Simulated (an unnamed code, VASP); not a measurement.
## Hg in VASP and in the unnamed code

```
CELL_PARAMETERS angstrom
-2.87944 2.87944 1.50001
2.87944 -2.87944 1.50001
2.87944 2.87944 -1.50001
ATOMIC_POSITIONS crystal
Hg 0.75000 0.25000 0.50000
Hg 0.00000 0.00000 0.00000
```

Alike in both runs: functional PBEsol; k mesh 20 × 20 × 20; occupations gaussian, width 0.1 eV; no spin polarisation.

The unnamed code relaxed the structure, and its values are those at the end. VASP's run is a single point on that final structure, the one shown.

```csv
,VASP,unnamed code
version,VASP 6.6.1,unnamed code
potentials or method,"VASP PAW PBE potentials, release 64 (Hg)","scalar-relativistic, plane waves, PAW"
plane-wave cutoff (eV),520,420
valence electrons in the cell,24,40
```

```tsv
	VASP	unnamed code	unnamed code less VASP
gap on the k mesh at the Fermi level (eV)	none	none	-
pressure (GPa)	0.4	0.0	-0.39
```

VASP's potentials were made for PBE, not for PBEsol. A gap of «none» marks a metal or a gap that the smearing closes. VASP's potentials hold 24 valence electrons a cell and the unnamed code's 40, so a difference there can come from the potentials and not from the codes.

Spin-orbit coupling is off throughout.
